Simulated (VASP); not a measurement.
Input of a VASP 6.6.1 run:

File INCAR:

```
SYSTEM = As
ALGO = Normal ; DIPOL = 0.5 0.5 0.374
EDIFF = 1E-7 ; ENCUT = 520
GGA = PE ; IDIPOL = 3
ISIF = 2 ; ISMEAR = 0
IVDW = 12 ; LASPH = .TRUE.
LCHARG = .TRUE. ; LDIPOL = .TRUE.
LELF = .TRUE. ; LREAL = .FALSE.
LVACPOTAV = .TRUE. ; LVHAR = .TRUE.
LWAVE = .FALSE. ; NBANDS = 18
NELM = 60 ; PREC = Accurate
SIGMA = 0.05
```

KPOINTS

```
k-points
0
G
  9 9 1
  0 0 0
```

Contents of POSCAR:

```
As
1.0
    3.5716242768      0.0000000000      0.0000000000
   -1.7858121384      3.0931173565      0.0000000000
    0.0000000000      0.0000000000     20.2951239260
As
4
Direct
    0.3333333333      0.6666666667      0.2217281361
    0.6666666667      0.3333333333      0.2905484699
    0.6666666667      0.6666666667      0.4565694121
    0.3333333333      1.0000000000      0.5253900207
```

Potentials or basis: VASP PAW PBE potentials, release 64 (As).

Command:

```console
$ cat potpaw_PBE.64/As/POTCAR > POTCAR
$ mpirun -np 1 vasp_std > vasp.out
```

Task: Predict the largest force.

Result: 0.111 eV/Å.

Task: Estimate the dispersion energy per atom.

Result: -0.269 eV.

Task: Estimate the band gap on the k mesh.

Result: 0.99 eV (least direct gap 1.53 eV).

Forces on the atoms (eV/Å):
```
As   0.011 -0.026 -0.091
As   0.034 -0.052  0.092
As  -0.028  0.056 -0.092
As  -0.017  0.023  0.091
```

Caveat: the cell differs from its parent crystal (layers slid over each other, then relaxed in part).

Run time: the PBE+D3(BJ) single point behind this (4 atoms in its input) took 5.4 min on one MPI rank of Intel Xeon 8259CL. The host was shared with other jobs.
